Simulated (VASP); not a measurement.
Runs of VASP 6.6.1 on Co. The structure is that of space group Pm-3m (No. 221), or close to it. The cells are those of the table. This isn't the form of Co at room conditions, which is hcp.

| task | potentials or basis | spin | cell | k mesh | cutoff (eV) | gap on the mesh (eV) | pressure (GPa) | moment (μB) |
| --- | --- | --- | --- | --- | --- | --- | --- | --- |
| single point | VASP PAW LDA potentials, release 64 (Co) | non-collinear, typed start, SOC | a = 2.255 Å, 1 atom | 14 × 14 × 14 | 600 | - | -1.4 | 1.49 |
| relaxation of cell and atoms | VASP PAW LDA potentials, release 64 (Co) | collinear, ferromagnetic start | relaxed from a = 2.287 Å, 1 atom | 14 × 14 × 14 | 600 | none | -0.1 | 1.48 |
| single point | VASP PAW LDA potentials, release 64 (Co_sv) | collinear, ferromagnetic start | a = 2.255 Å, 1 atom | 23 × 23 × 23 | 690 | none | (a) | 1.51 |
| single point | VASP PAW LDA potentials, release 64 (Co) | collinear, ferromagnetic start | a = 2.255 Å, 1 atom | 14 × 14 × 14 | 600 | none | -1.4 | 1.49 |

Alike in all rows: level LDA; smearing fermi-dirac 0.05 eV.

Q: Estimate the missing entries.

A: (a) -1.2.

A gap of «none» marks levels without a gap at the run's occupations.

The runs don't all hold the same shells in valence.

Wall-clock times: LDA cell relaxation, 1.8 min; LDA single point (2 runs), 61 s to 4.6 min each; LDA single point with spin-orbit coupling, 4.9 min. They ran on one MPI rank of AMD EPYC 7571 or Intel Xeon 8259CL. Launch command of the longest: `mpirun -np 1 vasp_ncl > vasp.out`. Each time covers all that its run computed. The hosts were shared, so the times are rough.
